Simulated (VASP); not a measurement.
# ZnSe in VASP: single point with PBE

Aim: the single point of ZnSe with PBE.

Everything below comes from runs of VASP 6.6.1. Logs are shortened: lines on timing, memory, paths and dates and some standing lists are left out, and cuts for length are marked.

**1. The cell of the first run**

The cell holds a slab with vacuum, 2 atoms: a = 4.054 Å, b = 5.733 Å, c = 16.000 Å, α = 90.00°, β = 90.00°, γ = 90.00°.

**2. Single point, PBE**

INCAR

```
PREC = Accurate
ENCUT = 400
EDIFF = 1E-6
ISMEAR = -1
SIGMA = 0.02
LREAL = False
LASPH = True
NELM = 120
ALGO = Normal
ISIF = 2
LWAVE = False
LCHARG = False
LDIPOL = True
IDIPOL = 3
DIPOL = 0.5 0.5 0.500
GGA = PE
NBANDS = 16
GGA_COMPAT = False
NELMDL = -8
```

KPOINTS

```
regular mesh
0
Gamma
  6 5 1
```

POSCAR

```
ZnSe
1.0
    4.0536314784      0.0000000000      0.0000000000
    0.0000000000      5.7327006135      0.0000000000
    0.0000000000      0.0000000000     16.0000000000
Zn Se
1 1
Direct
    0.2500000000      0.1250000000      0.5000000000
    0.7500000000      0.8750000000      0.5000000000
```

Potentials or basis: VASP PAW PBE potentials, release 64 (Zn, Se).

Started as:

```sh
$ cat potpaw_PBE.64/Zn/POTCAR potpaw_PBE.64/Se/POTCAR > POTCAR
$ mpirun -np 1 vasp_std > vasp.out
```

OUTCAR:

```text
PREC = Accurate
   ENCUT = 400
   EDIFF = 1E-6
   ISMEAR = -1
   LREAL = False
   LASPH = True
   NELM = 120
   ISIF = 2
   GGA = PE
   NELMDL = -8

 ion  position               nearest neighbor table
   1  0.250  0.125  0.500-   2 2.48   2 2.48
   2  0.750  0.875  0.500-   1 2.48   1 2.48

  LATTYP: Found a simple orthorhombic cell.
 ALAT       =     4.0536314784
 B/A-ratio  =     1.4142135623
 C/A-ratio  =     3.9470780916

  Lattice vectors:

 A1 = (   4.0536314784,   0.0000000000,   0.0000000000)
 A2 = (   0.0000000000,   5.7327006135,   0.0000000000)
 A3 = (   0.0000000000,   0.0000000000,  16.0000000000)

Analysis of symmetry for initial positions (statically):
=====================================================================
 Subroutine PRICEL returns:
 Original cell was already a primitive cell.

 Routine SETGRP: Setting up the symmetry group for a
 simple orthorhombic supercell.

 Subroutine GETGRP returns: Found  4 space group operations
 (whereof  2 operations were pure point group operations)
 out of a pool of  8 trial point group operations.

The static configuration has the point symmetry C_1h.
 The point group associated with its full space group is C_2v.

Analysis of symmetry for dynamics (positions and initial velocities):
=====================================================================
 Subroutine PRICEL returns:
 Original cell was already a primitive cell.

 Routine SETGRP: Setting up the symmetry group for a
 simple orthorhombic supercell.

 Subroutine GETGRP returns: Found  4 space group operations
 (whereof  2 operations were pure point group operations)
 out of a pool of  8 trial point group operations.

The dynamic configuration has the point symmetry C_1h.
 The point group associated with its full space group is C_2v.

 Subroutine INISYM returns: Found  4 space group operations
 (whereof  2 operations are pure point group operations),
 and found     1 'primitive' translations

----------------------------------------------------------------------------------------

                                     Primitive cell

  volume of cell :     371.8121

  direct lattice vectors                    reciprocal lattice vectors
     4.053631478  0.000000000  0.000000000     0.246692381  0.000000000  0.000000000
     0.000000000  5.732700613  0.000000000     0.000000000  0.174437855  0.000000000
     0.000000000  0.000000000 16.000000000     0.000000000  0.000000000  0.062500000

  length of vectors
     4.053631478  5.732700613 16.000000000     0.246692381  0.174437855  0.062500000

  position of ions in fractional coordinates (direct lattice)
     0.250000000  0.125000000  0.500000000
     0.750000000  0.875000000  0.500000000

  ion indices of the primitive-cell ions
   primitive index   ion index
                 1           1
                 2           2

----------------------------------------------------------------------------------------

 KPOINTS: regular mesh

Automatic generation of k-mesh.
 Grid dimensions read from file:
 generate k-points for:    6    5    1

 Generating k-lattice:

  Cartesian coordinates                     Fractional coordinates (reciprocal lattice)
     0.041115397  0.000000000  0.000000000     0.166666667  0.000000000  0.000000000
     0.000000000  0.034887571  0.000000000     0.000000000  0.200000000  0.000000000
     0.000000000  0.000000000  0.062500000     0.000000000  0.000000000  1.000000000

  Length of vectors
     0.041115397  0.034887571  0.062500000

  Shift w.r.t. Gamma in fractional coordinates (k-lattice)
     0.000000000  0.000000000  0.000000000

 Subroutine IBZKPT returns following result:
 ===========================================

 Found     12 irreducible k-points:

 Following reciprocal coordinates:
            Coordinates               Weight
  0.000000  0.000000  0.000000      1.000000
  0.166667  0.000000  0.000000      2.000000
  0.333333  0.000000  0.000000      2.000000
  0.500000  0.000000  0.000000      1.000000
  0.000000  0.200000  0.000000      2.000000
  0.166667  0.200000  0.000000      4.000000
  0.333333  0.200000  0.000000      4.000000
  0.500000  0.200000  0.000000      2.000000
  0.000000  0.400000  0.000000      2.000000
  0.166667  0.400000  0.000000      4.000000
  0.333333  0.400000  0.000000      4.000000
  0.500000  0.400000  0.000000      2.000000
   k-points           NKPTS =     12   k-points in BZ     NKDIM =     12   number of bands    NBANDS=     16
   number of dos      NEDOS =    301   number of ions     NIONS =      2
   total plane-waves  NPLWV = 120960
   dimension x,y,z NGX =    28 NGY =   40 NGZ =  108
   dimension x,y,z NGXF=    56 NGYF=   80 NGZF=  216
   ions per type =               1   1
   NGX,Y,Z   is equivalent  to a cutoff of  11.48, 11.60, 11.22 a.u.
   NGXF,Y,Z  is equivalent  to a cutoff of  22.97, 23.20, 22.44 a.u.
 SYSTEM =  unknown system
   PREC   = accura    normal or accurate (medium, high low for compatibility)
   ISTART =      0    job   : 0-new  1-cont  2-samecut
   ICHARG =      2    charge: 1-file 2-atom 10-const
   ISPIN  =      1    spin polarized calculation?
   LNONCOLLINEAR =      F non collinear calculations
   LSORBIT =      F    spin-orbit coupling
   LASPH  =      T    aspherical Exc in radial PAW
   ENCUT  =  400.0 eV  29.40 Ry    5.42 a.u.   6.61  9.35 26.09*2*pi/ulx,y,z
   NELM   =    120;   NELMIN=  2; NELMDL= -8     # of ELM steps
   EDIFF  = 0.1E-05   stopping-criterion for ELM
   LREAL  =      F    real-space projection
   EDIFFG = 0.1E-04   stopping-criterion for IOM
   NSW    =      0    number of steps for IOM
   IBRION =     -1    ionic relax: 0-MD 1-quasi-New 2-CG
   NFREE  =      0    steps in history (QN), initial steepest desc. (CG)
   ISIF   =      2    stress and relaxation
   ISYM   =      2    0-nonsym 1-usesym 2-fastsym
   POTIM  = 0.5000    time-step for ionic-motion
   TEBEG  =    0.0;   TEEND  =   0.0 temperature during run
   PSTRESS=    0.0 pullay stress
   NELECT =      18.0000    total number of electrons
   NUPDOWN=      -1.0000    fix difference up-down
   EMIN   =  10.00;   EMAX   =-10.00  energy-range for DOS
   EFERMI =   0.00;   METHOD = LEGACY
   ISMEAR =    -1;   SIGMA  =   0.02  broadening in eV -4-tet -1-fermi 0-gaus
   EFERMI_NEDOS =   21; number of points for ismear=-14 and -15
   IALGO  =     38    algorithm
   IMIX   =      4    mixing-type and parameters
     AMIX     =   0.40;   BMIX     =  1.00
     AMIX_MAG =   1.60;   BMIX_MAG =  1.00
  volume/ion in A,a.u.               =     185.91      1254.56
  Fermi-wavevector in a.u.,A,eV,Ry     =   0.596657  1.127518  4.843663  0.355999
  Thomas-Fermi vector in A             =   1.647085
   LORBIT       =      0    0 simple, 1 ext, 2 COOP (PROOUT), +10 PAW based schemes
   GGA     = PE    functional components
   LHFCALC =     F    Hartree Fock is set to
   AEXX    =    0.0000 exact exchange contribution
   IVDW    =     0    specifies the selected vdW correction
   LEPSILON=     F    determine dielectric tensor
   LRPA    =     F    only Hartree local field effects (RPA)
 non-spin polarized calculation
  energy-cutoff  :      400.00
  volume of cell :      371.81
 maximum number of plane-waves:      6787
 NGX is ok and might be reduce to    28
   NGX = 13   NGY = 19   NGZ = 53

 dipolmoment           0.000000      0.000000     -0.000000 electrons x Angstroem

 number of electron      18.0000010 magnetization

 dipolmoment           0.000000      0.000000      0.000000 electrons x Angstroem

 Free energy of the ion-electron system (eV)
  ---------------------------------------------------
  ext. energy  EPLUGINS =         0.00000000
  ---------------------------------------------------
  free energy    TOTEN  =        -4.15383506 eV

  energy without entropy =       -4.15383506  energy(sigma->0) =       -4.15383506

 E-fermi :  -4.1669     XC(G=0):  -2.0487

 val. band max:       -4.6078411938   @ k =   0.5000   0.4000   0.0000
 cond. band min:      -3.7400089029   @ k =   0.0000   0.0000   0.0000
 fundamental gap:      0.8678322910
 Fermi energy:        -4.1668564974

 k-point     1 :       0.0000    0.0000    0.0000
  band No.  band energies     occupation
      1     -16.1144      2.00000
      2     -11.1617      2.00000
      3     -11.0644      2.00000
      4     -11.0515      2.00000
      5     -10.9664      2.00000
      6     -10.9402      2.00000
[... 8 lines left out ...]
     15       1.5470      0.00000
     16       2.9259      0.00000

 k-point     2 :       0.1667    0.0000    0.0000
  band No.  band energies     occupation
      1     -16.0446      2.00000
      2     -11.1508      2.00000
      3     -11.0490      2.00000
      4     -11.0483      2.00000
      5     -10.9518      2.00000
      6     -10.9432      2.00000
[... 8 lines left out ...]
     15       1.6532      0.00000
     16       2.2872      0.00000

 k-point     3 :       0.3333    0.0000    0.0000
  band No.  band energies     occupation
      1     -15.8968      2.00000
      2     -11.1187      2.00000
      3     -11.0433      2.00000
      4     -10.9982      2.00000
      5     -10.9755      2.00000
      6     -10.8991      2.00000
[... 8 lines left out ...]
     15       2.2728      0.00000
     16       2.5773      0.00000

 k-point     4 :       0.5000    0.0000    0.0000
  band No.  band energies     occupation
      1     -15.8182      2.00000
      2     -11.1018      2.00000
      3     -11.0397      2.00000
      4     -10.9879      2.00000
      5     -10.9476      2.00000
      6     -10.8828      2.00000
[... 8 lines left out ...]
     15       2.7509      0.00000
     16       2.7757      0.00000
[... 96 lines left out ...]
 k-point    10 :       0.1667    0.4000    0.0000
  band No.  band energies     occupation
      1     -16.0351      2.00000
      2     -11.1502      2.00000
      3     -11.0500      2.00000
      4     -11.0452      2.00000
      5     -10.9517      2.00000
      6     -10.9430      2.00000
[... 8 lines left out ...]
     15       2.0768      0.00000
     16       2.4110      0.00000

 k-point    11 :       0.3333    0.4000    0.0000
  band No.  band energies     occupation
      1     -15.8906      2.00000
      2     -11.1140      2.00000
      3     -11.0440      2.00000
      4     -10.9979      2.00000
      5     -10.9752      2.00000
      6     -10.8919      2.00000
[... 8 lines left out ...]
     15       2.5853      0.00000
     16       3.0468      0.00000

 k-point    12 :       0.5000    0.4000    0.0000
  band No.  band energies     occupation
      1     -15.8140      2.00000
      2     -11.0973      2.00000
      3     -11.0402      2.00000
      4     -10.9875      2.00000
      5     -10.9473      2.00000
      6     -10.8705      2.00000
[... 8 lines left out ...]
     15       3.0478      0.00000
     16       3.2382      0.00000

------------------------ aborting loop because EDIFF is reached ----------------------------------------

 vacuum level on the upper side and lower side of the slab       (xc-potential included)        -0.008        -0.008

  FORCE on cell =-STRESS in cart. coord.  units (eV):
  Direction    XX          YY          ZZ          XY          YZ          ZX
  --------------------------------------------------------------------------------------
  -------------------------------------------------------------------------------------
  Total       -2.5210626     -3.1881489     -0.0698272      0.0000000      0.0000000      0.0000000
  in kB      -10.8635236    -13.7380684     -0.3008925      0.0000000      0.0000000      0.0000000
  external PRESSURE =      -8.3008282 kB  Pullay stress =       0.0000000 kB

 VOLUME and BASIS-vectors are now :
 -----------------------------------------------------------------------------
  energy-cutoff  :      400.00
  volume of cell :      371.81
      direct lattice vectors                 reciprocal lattice vectors
     4.053631478  0.000000000  0.000000000     0.246692381  0.000000000  0.000000000
     0.000000000  5.732700613  0.000000000     0.000000000  0.174437855  0.000000000
     0.000000000  0.000000000 16.000000000     0.000000000  0.000000000  0.062500000

 POSITION                                       TOTAL-FORCE (eV/Angst)
 -----------------------------------------------------------------------------------
      1.01341      0.71659      8.00000         0.000000     -1.900487      0.000000
      3.04022      5.01611      8.00000         0.000000      1.900487      0.000000
 -----------------------------------------------------------------------------------
    total drift:                                0.000000     -0.000014      0.000000

  FREE ENERGIE OF THE ION-ELECTRON SYSTEM (eV)
  ---------------------------------------------------
  free  energy   TOTEN  =        -4.1538350604 eV

  energy  without entropy=       -4.1538350604  energy(sigma->0) =       -4.15383506

 vacuum level on the upper side and lower side of the slab         0.913         0.913
```

Wall time 57 s (1 thread of Intel Xeon 8481C, shared host); peak memory 0.35 GiB.

Results:

```yaml
Free_energy: -4.1538 eV
Largest_force: 1.900 eV/Å
Band_gap_on_the_k_mesh: 0.87 eV (least direct gap 0.98 eV)
```

Forces in eV/Å, atoms in the order of the input:
```
Zn   0.000 -1.900  0.000
Se   0.000  1.900  0.000
```
